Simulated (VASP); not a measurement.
Input of a VASP 6.6.1 run:

File INCAR:

```
SYSTEM = Cr
PREC = Accurate ; ENCUT = 600
EDIFF = 1E-7 ; ISMEAR = -1
SIGMA = 0.1 ; LREAL = .FALSE.
LASPH = .TRUE. ; NELM = 100
ALGO = Normal ; ISIF = 3
LWAVE = .FALSE. ; LCHARG = .FALSE.
GGA = PS ; IBRION = 2
NSW = 80 ; EDIFFG = -0.01
```

KPOINTS

```
regular mesh
0
G
  15 15 15
  0 0 0
```

Contents of POSCAR:

```
Cr
1.0
    0.0000000000      1.8167431579      1.8167431579
    1.8167431579      0.0000000000      1.8167431579
    1.8167431579      1.8167431579      0.0000000000
Cr
1
Direct
    0.0000000000      0.0000000000      0.0000000000
```

Potentials or basis: VASP PAW PBE potentials, release 64 (Cr_pv).

Command:

```sh
$ cat potpaw_PBE.64/Cr_pv/POTCAR > POTCAR
$ mpirun -np 1 vasp_std > vasp.out
```

Estimate the relaxed volume.

11.45 Å³/atom.

Predict the relaxed cell.

a = 2.530 Å, b = 2.530 Å, c = 2.530 Å, α = 60.00°, β = 60.00°, γ = 60.00°.

Step by step:
```csv
step,energy change (eV),largest force (eV/Å),pressure (GPa),volume (Å³)
1,0.0000,0.0000,-10.86,11.99
2,0.0331,0.0000,22.03,10.64
3,-0.0193,0.0000,-0.25,11.46
4,-0.0193,0.0000,-0.01,11.45
```

Caveat: the PAW data sets were made with another functional, which shifts forces and pressure a little; the run has no spin polarisation. Spin polarisation is off, so any magnetic state and its effect on volume and gap are missing.

Run time: the PBEsol cell relaxation behind this took 2.7 min on one MPI rank of AMD EPYC 7R13. The host was shared with other jobs.
